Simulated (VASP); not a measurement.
# TaSn (F-43m) in VASP: notebook

TaSn is run at these levels: PBE; tasks: single point, relaxation of cell and atoms.

All numbers are computed with VASP 6.6.1; they aren't measurements. Logs are shortened: lines on timing, memory, paths and dates and some standing lists are left out, and cuts for length are marked.

**1. The cell of the first run**

It takes space group F-43m (No. 216, cubic). The conventional cell has a = 6.326 Å, b = 6.326 Å, c = 6.326 Å, α = 90.00°, β = 90.00°, γ = 90.00°. Within 3.6 Å of Ta (site symmetry -43m) lie 4 Sn at 2.74 Å. Within 3.6 Å of Sn (site symmetry -43m) lie 4 Ta at 2.74 Å.

The cell was generated, and may not be a known phase.

**2. Single point, PBE**

The input, INCAR:

```
SYSTEM = TaSn
PREC     = Accurate       ! precision mode
ENCUT    = 520            ! plane-wave cutoff, eV
EDIFF    = 1E-6           ! SCF threshold, eV
ISMEAR   = 0              ! smearing method
SIGMA    = 0.1            ! smearing width, eV
LREAL    = .False.        ! projectors in reciprocal space
LASPH    = .True.         ! aspherical terms in the spheres
NELM     = 80             ! most SCF steps
ALGO     = Fast           ! electronic algorithm
ISIF     = 2              ! what is computed and relaxed
LWAVE    = .False.        ! write WAVECAR
LCHARG   = .False.        ! write CHGCAR
GGA      = PE             ! functional
NBANDS   = 20             ! bands
```

The input, KPOINTS:

```
Automatic mesh
0
Gamma
  16 16 16
  0 0 0
```

The input, POSCAR:

```
TaSn
1.0
    0.0000000000      3.1627653022      3.1627653022
    3.1627653022      0.0000000000      3.1627653022
    3.1627653022      3.1627653022      0.0000000000
Ta Sn
1 1
Direct
    0.0000000000      0.0000000000      0.0000000000
    0.7500000000      0.7500000000      0.7500000000
```

Potentials or basis: VASP PAW PBE potentials, release 64 (Ta_pv, Sn_d).

On the command line:

```console
cat potpaw_PBE.64/Ta_pv/POTCAR potpaw_PBE.64/Sn_d/POTCAR > POTCAR
mpirun -np 1 vasp_std > vasp.out
```

OUTCAR:

```text
SYSTEM = TaSn
   PREC = Accurate
   ENCUT = 520
   EDIFF = 1E-6
   ISMEAR = 0
   LREAL = .False.
   LASPH = .True.
   NELM = 80
   ISIF = 2
   GGA = PE

 ion  position               nearest neighbor table
   1  0.000  0.000  0.000-   2 2.74   2 2.74   2 2.74   2 2.74
   2  0.750  0.750  0.750-   1 2.74   1 2.74   1 2.74   1 2.74

  LATTYP: Found a face centered cubic cell.
 ALAT       =     6.3255306044

  Lattice vectors:

 A1 = (   0.0000000000,   3.1627653022,   3.1627653022)
 A2 = (   3.1627653022,   0.0000000000,   3.1627653022)
 A3 = (   3.1627653022,   3.1627653022,   0.0000000000)

Analysis of symmetry for initial positions (statically):
=====================================================================
 Subroutine PRICEL returns:
 Original cell was already a primitive cell.

 Routine SETGRP: Setting up the symmetry group for a
 face centered cubic supercell.

 Subroutine GETGRP returns: Found 24 space group operations
 (whereof 24 operations were pure point group operations)
 out of a pool of 48 trial point group operations.

The static configuration has the point symmetry T_d .

Analysis of symmetry for dynamics (positions and initial velocities):
=====================================================================
 Subroutine PRICEL returns:
 Original cell was already a primitive cell.

 Routine SETGRP: Setting up the symmetry group for a
 face centered cubic supercell.

 Subroutine GETGRP returns: Found 24 space group operations
 (whereof 24 operations were pure point group operations)
 out of a pool of 48 trial point group operations.

The dynamic configuration has the point symmetry T_d .

 Subroutine INISYM returns: Found 24 space group operations
 (whereof 24 operations are pure point group operations),
 and found     1 'primitive' translations

----------------------------------------------------------------------------------------

                                     Primitive cell

  volume of cell :      63.2748

  direct lattice vectors                    reciprocal lattice vectors
     0.000000000  3.162765302  3.162765302    -0.158089505  0.158089505  0.158089505
     3.162765302  0.000000000  3.162765302     0.158089505 -0.158089505  0.158089505
     3.162765302  3.162765302  0.000000000     0.158089505  0.158089505 -0.158089505

[... 73 lines left out ...]
 SYSTEM =  TaSn
   PREC   = accura    normal or accurate (medium, high low for compatibility)
   ISTART =      0    job   : 0-new  1-cont  2-samecut
   ICHARG =      2    charge: 1-file 2-atom 10-const
   ISPIN  =      1    spin polarized calculation?
   LNONCOLLINEAR =      F non collinear calculations
   LSORBIT =      F    spin-orbit coupling
   LASPH  =      T    aspherical Exc in radial PAW
   ENCUT  =  520.0 eV  38.22 Ry    6.18 a.u.   8.32  8.32  8.32*2*pi/ulx,y,z
   NELM   =     80;   NELMIN=  2; NELMDL= -5     # of ELM steps
   EDIFF  = 0.1E-05   stopping-criterion for ELM
   LREAL  =      F    real-space projection
   EDIFFG = 0.1E-04   stopping-criterion for IOM
   NSW    =      0    number of steps for IOM
   IBRION =     -1    ionic relax: 0-MD 1-quasi-New 2-CG
   NFREE  =      0    steps in history (QN), initial steepest desc. (CG)
   ISIF   =      2    stress and relaxation
   ISYM   =      2    0-nonsym 1-usesym 2-fastsym
   POTIM  = 0.5000    time-step for ionic-motion
   TEBEG  =    0.0;   TEEND  =   0.0 temperature during run
   PSTRESS=    0.0 pullay stress
   NELECT =      25.0000    total number of electrons
   NUPDOWN=      -1.0000    fix difference up-down
   EMIN   =  10.00;   EMAX   =-10.00  energy-range for DOS
   EFERMI =   0.00;   METHOD = LEGACY
   ISMEAR =     0;   SIGMA  =   0.10  broadening in eV -4-tet -1-fermi 0-gaus
   EFERMI_NEDOS =   21; number of points for ismear=-14 and -15
   IALGO  =     68    algorithm
   IMIX   =      4    mixing-type and parameters
     AMIX     =   0.40;   BMIX     =  1.00
     AMIX_MAG =   1.60;   BMIX_MAG =  1.00
  volume/ion in A,a.u.               =      31.64       213.50
  Fermi-wavevector in a.u.,A,eV,Ry     =   1.201281  2.270092 19.634235  1.443076
  Thomas-Fermi vector in A             =   2.337094
   LORBIT       =      0    0 simple, 1 ext, 2 COOP (PROOUT), +10 PAW based schemes
   GGA     = PE    functional components
   LHFCALC =     F    Hartree Fock is set to
   AEXX    =    0.0000 exact exchange contribution
   IVDW    =     0    specifies the selected vdW correction
   LEPSILON=     F    determine dielectric tensor
   LRPA    =     F    only Hartree local field effects (RPA)
 non-spin polarized calculation
 RMM-DIIS sequential band-by-band and
 Gauss-broadening in eV      SIGMA  =   0.10
  energy-cutoff  :      520.00
  volume of cell :       63.27
 maximum number of plane-waves:      1727
 NGX is ok and might be reduce to    36

 number of electron      25.0000001 magnetization

 Free energy of the ion-electron system (eV)
  ---------------------------------------------------
  ext. energy  EPLUGINS =         0.00000000
  ---------------------------------------------------
  free energy    TOTEN  =       -12.50226299 eV

  energy without entropy =      -12.49070022  energy(sigma->0) =      -12.49648160

 E-fermi :   3.8597     XC(G=0):  -9.4551

 val. band max:        3.8569388846   @ k =   0.3125   0.1875   0.0625
 cond. band min:       3.8682254629   @ k =   0.3750   0.1875   0.0000
 fundamental gap:      0.0112865783
 Fermi energy:         3.8596550306

 k-point     1 :       0.0000    0.0000    0.0000
  band No.  band energies     occupation
      1     -31.4238      2.00000
      2     -31.4238      2.00000
      3     -31.4238      2.00000
      4     -16.6600      2.00000
      5     -16.6600      2.00000
      6     -16.6600      2.00000
[... 541 lines left out ...]
     19      10.6722      0.00000
     20      11.0612      0.00000

 [... further k-points ...]
[... 5 lines left out ...]
  --------------------------------------------------------------------------------------
  -------------------------------------------------------------------------------------
  Total       -0.0474993     -0.0474993     -0.0474993      0.0000000      0.0000000      0.0000000
  in kB       -1.2027269     -1.2027269     -1.2027269      0.0000000      0.0000000      0.0000000
  external PRESSURE =      -1.2027269 kB  Pullay stress =       0.0000000 kB

 VOLUME and BASIS-vectors are now :
 -----------------------------------------------------------------------------
  energy-cutoff  :      520.00
  volume of cell :       63.27
      direct lattice vectors                 reciprocal lattice vectors
     0.000000000  3.162765302  3.162765302    -0.158089505  0.158089505  0.158089505
     3.162765302  0.000000000  3.162765302     0.158089505 -0.158089505  0.158089505
     3.162765302  3.162765302  0.000000000     0.158089505  0.158089505 -0.158089505

 POSITION                                       TOTAL-FORCE (eV/Angst)
 -----------------------------------------------------------------------------------
      0.00000      0.00000      0.00000         0.000000      0.000000      0.000000
      4.74415      4.74415      4.74415        -0.000000     -0.000000     -0.000000
 -----------------------------------------------------------------------------------
    total drift:                                0.000000      0.000000     -0.000000

  FREE ENERGIE OF THE ION-ELECTRON SYSTEM (eV)
  ---------------------------------------------------
  free  energy   TOTEN  =       -12.5022629860 eV

  energy  without entropy=      -12.4907002167  energy(sigma->0) =      -12.49648160
```

OSZICAR:

```text
N       E                     dE             d eps       ncg     rms          rms(c)
DAV:   1     0.207657172815E+03    0.20766E+03   -0.13022E+04  5860   0.153E+03
DAV:   2     0.247183233295E+01   -0.20519E+03   -0.20072E+03  6152   0.414E+02
DAV:   3    -0.131821809834E+02   -0.15654E+02   -0.15400E+02  7020   0.102E+02
DAV:   4    -0.136643972429E+02   -0.48222E+00   -0.48102E+00  6732   0.187E+01
DAV:   5    -0.136766830395E+02   -0.12286E-01   -0.12284E-01  7316   0.319E+00    0.859E+00
RMM:   6    -0.125004242881E+02    0.11763E+01   -0.19657E+00  7205   0.726E+00    0.293E+00
RMM:   7    -0.125082458167E+02   -0.78215E-02   -0.31216E-01  7745   0.399E+00    0.141E+00
RMM:   8    -0.125080208973E+02    0.22492E-03   -0.68486E-02  7481   0.262E+00    0.529E-01
RMM:   9    -0.125030154215E+02    0.50055E-02   -0.35926E-02  7556   0.118E+00    0.217E-01
RMM:  10    -0.125021482701E+02    0.86715E-03   -0.70075E-03  8299   0.562E-01    0.994E-02
RMM:  11    -0.125022632613E+02   -0.11499E-03   -0.11487E-03  9658   0.236E-01    0.129E-01
RMM:  12    -0.125022960769E+02   -0.32816E-04   -0.19643E-04  8041   0.983E-02    0.109E-01
RMM:  13    -0.125022629310E+02    0.33146E-04   -0.66650E-05  8246   0.598E-02    0.998E-02
RMM:  14    -0.125022631923E+02   -0.26125E-06   -0.24331E-05  7799   0.306E-02    0.982E-02
RMM:  15    -0.125022629860E+02    0.20630E-06   -0.39640E-06  7180   0.163E-02
   1 F= -.12502263E+02 E0= -.12496482E+02  d E =-.115628E-01
```

stdout:

```text
POSCAR found type information on POSCAR TaSn
 POSCAR found :  2 types and       2 ions
 scaLAPACK will be used
 LDA part: xc-table for (Slater+PW92), standard interpolation
 POSCAR, INCAR and KPOINTS ok, starting setup
 FFT: planning ... GRIDC
 FFT: planning ... GRID_SOFT
 FFT: planning ... GRID
 WAVECAR not read
 entering main loop
WARNING in EDDRMM: call to ZHEGV failed, returncode =   8  4     19
WARNING in EDDRMM: call to ZHEGV failed, returncode =   8  4     19
```

It took 98 s on 1 thread of Intel Xeon 6975P-C (Granite Rapids), shared host; peak memory 0.34 GiB.

What came out:

```
Free energy            : -12.5023 eV
Pressure               : -0.1 GPa
Band gap on the k mesh : zero (an odd number of electrons rules out a gap without spin polarisation)
```

Caveat: spin-orbit coupling is left out, which moves the levels of the heavy elements.

[end of part 1 of 2]
